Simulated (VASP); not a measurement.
NdCdC:

```
Nd Cd C
1.0
     0.00617   -3.80479    0.01440
    -3.74058    0.00617    0.04567
     0.10842    0.03420   -8.71360
Nd Cd C
2 2 2
Direct
  0.96137 0.98429 0.00045
  0.98010 0.06161 0.51190
  0.49690 0.51303 0.73301
  0.50953 0.50217 0.24728
  0.50157 0.46329 0.00794
  0.55053 0.47561 0.49942
```

```yaml
Program: VASP 6.6.1
Task: relaxation of cell and atoms
Functional: PBE
Potentials_or_basis: VASP PAW PBE potentials, release 64 (Nd_3, Cd, C), 4f in core
Cutoff: 600 eV
k_mesh: 6 × 6 × 4
Occupations: gaussian, width 0.2 eV
Spin: no spin polarisation
```

At the start: pressure 3.2 GPa; volume 20.67 Å³/atom.

**Question.** How do energy, volume and symmetry change on relaxing?

**Answer.** Over 21 steps the energy falls by 118.6 meV/atom and the volume is 20.61 Å³/atom (-0.3 %); space group P1 (No. 1, to 0.1 Å) before, P4/mmm (No. 123, to 0.1 Å).

Step by step:
```csv
step,energy change (eV),largest force (eV/Å),pressure (GPa),volume (Å³)
1,0.0000,2.8763,3.18,123.99
2,-0.4474,0.8040,-3.65,131.41
3,-0.4717,0.7152,-2.72,129.78
4,-0.5937,0.5743,0.11,124.33
5,-0.6014,0.5436,1.18,122.65
6,-0.6576,0.2591,0.54,123.09
7,-0.6719,0.3753,0.18,123.50
8,-0.6721,0.3445,0.21,123.46
9,-0.6883,0.1763,-0.32,124.14
10,-0.6922,0.1743,-0.69,124.68
11,-0.6985,0.1607,0.50,122.90
12,-0.6988,0.1609,0.30,123.18
13,-0.7044,0.1182,0.19,123.33
14,-0.7070,0.1109,0.08,123.52
15,-0.7097,0.0746,-0.19,123.89
16,-0.7098,0.0717,-0.25,123.98
17,-0.7110,0.0434,0.25,123.22
18,-0.7110,0.0474,0.14,123.38
19,-0.7116,0.0427,-0.03,123.63
20,-0.7116,0.0353,-0.01,123.60
21,-0.7118,0.0173,-0.03,123.64
```

Final structure:
```
CELL_PARAMETERS angstrom
0.00151 -3.72612 0.00086
-3.72568 -0.00042 0.00041
-0.00129 -0.00193 -8.90638
ATOMIC_POSITIONS crystal
Nd 0.99834 0.99875 0.99996
Nd 0.00092 0.00178 0.49996
Cd 0.50065 0.49910 0.75000
Cd 0.50010 0.49980 0.25002
C 0.49824 0.49814 0.99996
C 0.50175 0.50244 0.50011
```

Timing: the PBE cell relaxation behind this (6 atoms in its input) took 41 min of wall time on one MPI rank of Intel Xeon 6975P-C (Granite Rapids). Command: `mpirun -np 1 vasp_std > vasp.out`. The host was shared with other jobs.
